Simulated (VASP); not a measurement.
# Tl2B (Pn-3m) in VASP: single point with PBE

Aim: the single point of Tl2B with PBE.

All numbers are computed with VASP 6.6.1; they aren't measurements. Logs are shortened: lines on timing, memory, paths and dates and some standing lists are left out, and cuts for length are marked.

**1. The cell of the first run**

Symmetry: Pn-3m, No. 224, cubic system. The conventional cell has a = 5.276 Å, b = 5.276 Å, c = 5.276 Å, α = 90.00°, β = 90.00°, γ = 90.00°. Tl (site symmetry -3m) has 2 B at 2.28 Å within 3.0 Å. Within 3.0 Å of B (site symmetry -43m) lie 4 Tl at 2.28 Å.

**2. Single point, PBE**

File INCAR:

```
SYSTEM = Tl2B
ALGO = Normal ; EDIFF = 1E-6
ENCUT = 500 ; GGA = PE
GGA_COMPAT = .FALSE. ; ISIF = 2
ISMEAR = 0 ; LASPH = .TRUE.
LCHARG = .FALSE. ; LREAL = .FALSE.
LWAVE = .FALSE. ; NBANDS = 38
NELM = 120 ; PREC = Accurate
SIGMA = 0.1
```

File KPOINTS:

```
k-points
0
G
  8 8 8
  0 0 0
```

File POSCAR:

```
Tl2B
1.0
    5.2756750914      0.0000000000      0.0000000000
    0.0000000000      5.2756750914      0.0000000000
    0.0000000000      0.0000000000      5.2756750914
Tl B
4 2
Direct
    0.2500000000      0.2500000000      0.2500000000
    0.7500000000      0.7500000000      0.2500000000
    0.7500000000      0.2500000000      0.7500000000
    0.2500000000      0.7500000000      0.7500000000
    0.5000000000      0.5000000000      0.5000000000
    0.0000000000      0.0000000000      0.0000000000
```

Potentials or basis: VASP PAW PBE potentials, release 64 (Tl_d, B).

Launch:

```console
$ cat potpaw_PBE.64/Tl_d/POTCAR potpaw_PBE.64/B/POTCAR > POTCAR
$ mpirun -np 1 vasp_std > vasp.out
```

OUTCAR:

```text
SYSTEM = Tl2B
   EDIFF = 1E-6
   ENCUT = 500
   GGA = PE
   ISIF = 2
   ISMEAR = 0
   LASPH = .TRUE.
   LREAL = .FALSE.
   NELM = 120
   PREC = Accurate

 ion  position               nearest neighbor table
   1  0.250  0.250  0.250-   5 2.28   6 2.28   4 3.73   2 3.73   3 3.73   3 3.73   4 3.73   2 3.73
                             4 3.73   4 3.73   2 3.73   3 3.73   3 3.73   2 3.73
   2  0.750  0.750  0.250-   5 2.28   6 2.28   4 3.73   1 3.73   3 3.73   3 3.73   4 3.73   1 3.73
                             3 3.73   3 3.73   1 3.73   4 3.73   4 3.73   1 3.73
   3  0.750  0.250  0.750-   5 2.28   6 2.28   4 3.73   1 3.73   2 3.73   1 3.73   2 3.73   2 3.73
                             4 3.73   2 3.73   1 3.73   4 3.73   1 3.73   4 3.73
   4  0.250  0.750  0.750-   5 2.28   6 2.28   3 3.73   1 3.73   2 3.73   1 3.73   2 3.73   1 3.73
                             3 3.73   1 3.73   2 3.73   3 3.73   2 3.73   3 3.73
   5  0.500  0.500  0.500-   1 2.28   2 2.28   3 2.28   4 2.28
   6  0.000  0.000  0.000-   1 2.28   2 2.28   3 2.28   4 2.28

  LATTYP: Found a simple cubic cell.
 ALAT       =     5.2756750914

  Lattice vectors:

 A1 = (   5.2756750914,   0.0000000000,   0.0000000000)
 A2 = (   0.0000000000,   5.2756750914,   0.0000000000)
 A3 = (   0.0000000000,   0.0000000000,   5.2756750914)

Analysis of symmetry for initial positions (statically):
=====================================================================
 Subroutine PRICEL returns:
 Original cell was already a primitive cell.

 Routine SETGRP: Setting up the symmetry group for a
 simple cubic supercell.

 Subroutine GETGRP returns: Found 48 space group operations
 (whereof 24 operations were pure point group operations)
 out of a pool of 48 trial point group operations.

The static configuration has the point symmetry T_d .
 The point group associated with its full space group is O_h .

Analysis of symmetry for dynamics (positions and initial velocities):
=====================================================================
 Subroutine PRICEL returns:
 Original cell was already a primitive cell.

 Routine SETGRP: Setting up the symmetry group for a
 simple cubic supercell.

 Subroutine GETGRP returns: Found 48 space group operations
 (whereof 24 operations were pure point group operations)
 out of a pool of 48 trial point group operations.

The dynamic configuration has the point symmetry T_d .
 The point group associated with its full space group is O_h .

 Subroutine INISYM returns: Found 48 space group operations
 (whereof 24 operations are pure point group operations),
 and found     1 'primitive' translations

----------------------------------------------------------------------------------------

                                     Primitive cell

  volume of cell :     146.8365

  direct lattice vectors                    reciprocal lattice vectors
     5.275675091  0.000000000  0.000000000     0.189549201  0.000000000  0.000000000
     0.000000000  5.275675091  0.000000000     0.000000000  0.189549201  0.000000000
     0.000000000  0.000000000  5.275675091     0.000000000  0.000000000  0.189549201

  length of vectors
     5.275675091  5.275675091  5.275675091     0.189549201  0.189549201  0.189549201

  position of ions in fractional coordinates (direct lattice)
     0.250000000  0.250000000  0.250000000
     0.750000000  0.750000000  0.250000000
     0.750000000  0.250000000  0.750000000
     0.250000000  0.750000000  0.750000000
     0.500000000  0.500000000  0.500000000
     0.000000000  0.000000000  0.000000000

  ion indices of the primitive-cell ions
   primitive index   ion index
                 1           1
                 2           2
                 3           3
                 4           4
                 5           5
                 6           6

----------------------------------------------------------------------------------------

 KPOINTS: k-points

Automatic generation of k-mesh.
 Grid dimensions read from file:
 generate k-points for:    8    8    8

 Generating k-lattice:

  Cartesian coordinates                     Fractional coordinates (reciprocal lattice)
     0.023693650  0.000000000  0.000000000     0.125000000  0.000000000  0.000000000
     0.000000000  0.023693650  0.000000000     0.000000000  0.125000000  0.000000000
     0.000000000  0.000000000  0.023693650     0.000000000  0.000000000  0.125000000

  Length of vectors
     0.023693650  0.023693650  0.023693650

  Shift w.r.t. Gamma in fractional coordinates (k-lattice)
     0.000000000  0.000000000  0.000000000

 Subroutine IBZKPT returns following result:
 ===========================================

 Found     35 irreducible k-points:

 Following reciprocal coordinates:
            Coordinates               Weight
  0.000000  0.000000  0.000000      1.000000
  0.125000  0.000000  0.000000      6.000000
  0.250000  0.000000  0.000000      6.000000
  0.375000  0.000000  0.000000      6.000000
  0.500000  0.000000  0.000000      3.000000
  0.125000  0.125000  0.000000     12.000000
[... 16 lines left out ...]
  0.375000  0.375000  0.125000     24.000000
  0.500000  0.375000  0.125000     24.000000
 [... further k-points ...]
   k-points           NKPTS =     35   k-points in BZ     NKDIM =     35   number of bands    NBANDS=     38
   number of dos      NEDOS =    301   number of ions     NIONS =      6
   total plane-waves  NPLWV =  64000
   dimension x,y,z NGX =    40 NGY =   40 NGZ =   40
   dimension x,y,z NGXF=    80 NGYF=   80 NGZF=   80
   ions per type =               4   2
   NGX,Y,Z   is equivalent  to a cutoff of  12.60, 12.60, 12.60 a.u.
   NGXF,Y,Z  is equivalent  to a cutoff of  25.21, 25.21, 25.21 a.u.
 SYSTEM =  Tl2B
   PREC   = accura    normal or accurate (medium, high low for compatibility)
   ISTART =      0    job   : 0-new  1-cont  2-samecut
   ICHARG =      2    charge: 1-file 2-atom 10-const
   ISPIN  =      1    spin polarized calculation?
   LNONCOLLINEAR =      F non collinear calculations
   LSORBIT =      F    spin-orbit coupling
   LASPH  =      T    aspherical Exc in radial PAW
   ENCUT  =  500.0 eV  36.75 Ry    6.06 a.u.   9.62  9.62  9.62*2*pi/ulx,y,z
   NELM   =    120;   NELMIN=  2; NELMDL= -5     # of ELM steps
   EDIFF  = 0.1E-05   stopping-criterion for ELM
   LREAL  =      F    real-space projection
   EDIFFG = 0.1E-04   stopping-criterion for IOM
   NSW    =      0    number of steps for IOM
   IBRION =     -1    ionic relax: 0-MD 1-quasi-New 2-CG
   NFREE  =      0    steps in history (QN), initial steepest desc. (CG)
   ISIF   =      2    stress and relaxation
   ISYM   =      2    0-nonsym 1-usesym 2-fastsym
   POTIM  = 0.5000    time-step for ionic-motion
   TEBEG  =    0.0;   TEEND  =   0.0 temperature during run
   PSTRESS=    0.0 pullay stress
   NELECT =      58.0000    total number of electrons
   NUPDOWN=      -1.0000    fix difference up-down
   EMIN   =  10.00;   EMAX   =-10.00  energy-range for DOS
   EFERMI =   0.00;   METHOD = LEGACY
   ISMEAR =     0;   SIGMA  =   0.10  broadening in eV -4-tet -1-fermi 0-gaus
   EFERMI_NEDOS =   21; number of points for ismear=-14 and -15
   IALGO  =     38    algorithm
   IMIX   =      4    mixing-type and parameters
     AMIX     =   0.40;   BMIX     =  1.00
     AMIX_MAG =   1.60;   BMIX_MAG =  1.00
  volume/ion in A,a.u.               =      24.47       165.15
  Fermi-wavevector in a.u.,A,eV,Ry     =   1.201175  2.269891 19.630762  1.442820
  Thomas-Fermi vector in A             =   2.336991
   LORBIT       =      0    0 simple, 1 ext, 2 COOP (PROOUT), +10 PAW based schemes
   GGA     = PE    functional components
   LHFCALC =     F    Hartree Fock is set to
   AEXX    =    0.0000 exact exchange contribution
   IVDW    =     0    specifies the selected vdW correction
   LEPSILON=     F    determine dielectric tensor
   LRPA    =     F    only Hartree local field effects (RPA)
 non-spin polarized calculation
 Gauss-broadening in eV      SIGMA  =   0.10
  energy-cutoff  :      500.00
  volume of cell :      146.84
 maximum number of plane-waves:      3783
 NGX is ok and might be reduce to    40

 number of electron      58.0000008 magnetization

 Free energy of the ion-electron system (eV)
  ---------------------------------------------------
  ext. energy  EPLUGINS =         0.00000000
  ---------------------------------------------------
  free energy    TOTEN  =       -17.29394180 eV

  energy without entropy =      -17.28004612  energy(sigma->0) =      -17.28699396

 E-fermi :   5.6765     XC(G=0):  -9.6667

 val. band max:        5.6553324184   @ k =   0.3750   0.3750   0.0000
 cond. band min:       5.7018945854   @ k =   0.3750   0.3750   0.3750
 fundamental gap:      0.0465621670
 Fermi energy:         5.6764669516

 k-point     1 :       0.0000    0.0000    0.0000
  band No.  band energies     occupation
      1      -7.5293      2.00000
      2      -6.7230      2.00000
      3      -6.7230      2.00000
      4      -6.7230      2.00000
      5      -6.5586      2.00000
      6      -6.5586      2.00000
[... 30 lines left out ...]
     37       9.6091      0.00000
     38      12.5929      0.00000

 k-point     2 :       0.1250    0.0000    0.0000
  band No.  band energies     occupation
      1      -7.4969      2.00000
      2      -6.7412      2.00000
      3      -6.7073      2.00000
      4      -6.7073      2.00000
      5      -6.5497      2.00000
      6      -6.5421      2.00000
[... 30 lines left out ...]
     37       9.9669      0.00000
     38      11.8767      0.00000

 k-point     3 :       0.2500    0.0000    0.0000
  band No.  band energies     occupation
      1      -7.4038      2.00000
      2      -6.8075      2.00000
      3      -6.6644      2.00000
      4      -6.6644      2.00000
      5      -6.5235      2.00000
      6      -6.4943      2.00000
[... 30 lines left out ...]
     37       9.7587      0.00000
[... 781 lines left out ...]
 k-point    23 :       0.3750    0.3750    0.1250
  band No.  band energies     occupation
      1      -7.2428      2.00000
      2      -6.9227      2.00000
      3      -6.6332      2.00000
      4      -6.6205      2.00000
      5      -6.4347      2.00000
      6      -6.4177      2.00000
[... 30 lines left out ...]
     37      11.0720      0.00000
     38      11.2405      0.00000

 k-point    24 :       0.5000    0.3750    0.1250
  band No.  band energies     occupation
      1      -7.2391      2.00000
      2      -6.9289      2.00000
      3      -6.6252      2.00000
      4      -6.6233      2.00000
      5      -6.4216      2.00000
      6      -6.4158      2.00000
[... 30 lines left out ...]
     37      10.8550      0.00000
     38      11.1071      0.00000

 [... further k-points ...]
[... 5 lines left out ...]
  --------------------------------------------------------------------------------------
  -------------------------------------------------------------------------------------
  Total       -0.0657159     -0.0657159     -0.0657159     -0.0000000      0.0000000     -0.0000000
  in kB       -0.7170462     -0.7170462     -0.7170462     -0.0000000      0.0000000     -0.0000000
  external PRESSURE =      -0.7170462 kB  Pullay stress =       0.0000000 kB

 VOLUME and BASIS-vectors are now :
 -----------------------------------------------------------------------------
  energy-cutoff  :      500.00
  volume of cell :      146.84
      direct lattice vectors                 reciprocal lattice vectors
     5.275675091  0.000000000  0.000000000     0.189549201  0.000000000  0.000000000
     0.000000000  5.275675091  0.000000000     0.000000000  0.189549201  0.000000000
     0.000000000  0.000000000  5.275675091     0.000000000  0.000000000  0.189549201

 POSITION                                       TOTAL-FORCE (eV/Angst)
 -----------------------------------------------------------------------------------
      1.31892      1.31892      1.31892         0.000000     -0.000000     -0.000000
      3.95676      3.95676      1.31892        -0.000000      0.000000      0.000000
      3.95676      1.31892      3.95676         0.000000      0.000000     -0.000000
      1.31892      3.95676      3.95676        -0.000000     -0.000000      0.000000
      2.63784      2.63784      2.63784         0.000000      0.000000     -0.000000
      0.00000      0.00000      0.00000         0.000000      0.000000     -0.000000
 -----------------------------------------------------------------------------------
    total drift:                                0.000000      0.000000      0.000000

  FREE ENERGIE OF THE ION-ELECTRON SYSTEM (eV)
  ---------------------------------------------------
  free  energy   TOTEN  =       -17.2939418048 eV

  energy  without entropy=      -17.2800461243  energy(sigma->0) =      -17.28699396
```

Wall time 2.5 min (1 thread of Intel Xeon 8481C, shared host); peak memory 0.32 GiB.

Results:

```
Free energy            : -17.2939 eV
Pressure               : -0.1 GPa
Band gap on the k mesh : zero (bands 29 and 30 overlap by 3.20 eV)
```

Levels at points of the mesh, in eV from the Fermi level:
| k point | band 25 | band 26 | band 27 | band 28 | band 29 | band 30 | band 31 | band 32 | band 33 | band 34 |
| --- | --- | --- | --- | --- | --- | --- | --- | --- | --- | --- |
| (0.00, 0.00, 0.00) | -5.82 | -1.92 | -1.92 | -1.92 | -1.83 | -1.83 | 0.59 | 2.97 | 2.97 | 2.97 |
| (0.50, 0.00, 0.00) | -4.49 | -4.49 | -1.89 | -1.89 | -0.11 | -0.11 | 2.30 | 2.30 | 2.35 | 2.35 |
| (0.50, 0.50, 0.00) | -3.69 | -3.69 | -1.64 | -1.64 | -0.30 | -0.30 | -0.07 | -0.07 | 3.39 | 3.39 |
| (0.50, 0.50, 0.50) | -6.79 | -3.92 | -3.92 | -3.92 | 1.37 | 1.37 | 1.37 | 3.02 | 3.99 | 3.99 |

Caveat: spin-orbit coupling is left out, which moves the levels of the heavy elements.

The gap in the log of VASP goes by the Fermi energy; the results here count the filled bands.